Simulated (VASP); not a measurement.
Set up this calculation in VASP 6.6.1, as the native input.

```yaml
Task: single point
Functional: PBE
Potentials_or_basis: VASP PAW PBE potentials, release 64 (Na_pv, Cl)
Cutoff: 500 eV
k_mesh: 8 × 8 × 8
Occupations: gaussian, width 0.01 eV
Spin: no spin polarisation
Dipole_correction: no
Further_INCAR_settings: ALGO = Normal; EDIFF = 1e-06; NBANDS = 14
```

The structure of NaCl lies in POSCAR:

```
NaCl
1.0
    0.0000000000      2.8026988303      2.8026988303
    2.8026988303      0.0000000000      2.8026988303
    2.8026988303      2.8026988303      0.0000000000
Na Cl
1 1
Direct
    0.0000000000      0.0000000000      0.0000000000
    0.5000000000      0.5000000000      0.5000000000
```

One way to write it, as run:

INCAR

```
SYSTEM = NaCl
ALGO = Normal
EDIFF = 1E-6
ENCUT = 500
GGA = PE
GGA_COMPAT = .FALSE.
ISIF = 2
ISMEAR = 0
LASPH = .TRUE.
LCHARG = .FALSE.
LREAL = .FALSE.
LWAVE = .FALSE.
NBANDS = 14
NELM = 120
PREC = Accurate
SIGMA = 0.01
```

KPOINTS

```
k-points
0
G
  8 8 8
  0 0 0
```

Potentials or basis: VASP PAW PBE potentials, release 64 (Na_pv, Cl).

Launch:

```console
$ cat potpaw_PBE.64/Na_pv/POTCAR potpaw_PBE.64/Cl/POTCAR > POTCAR
$ mpirun -np 1 vasp_std > vasp.out
```

Results of the run:

The pressure is 1.2 GPa and the band gap on the k mesh is 5.18 eV, direct.

Run time: 18 s on 1 thread of Intel(R) Xeon(R) Platinum 8488C (Sapphire Rapids), on a shared host, peak memory 0.16 GiB.
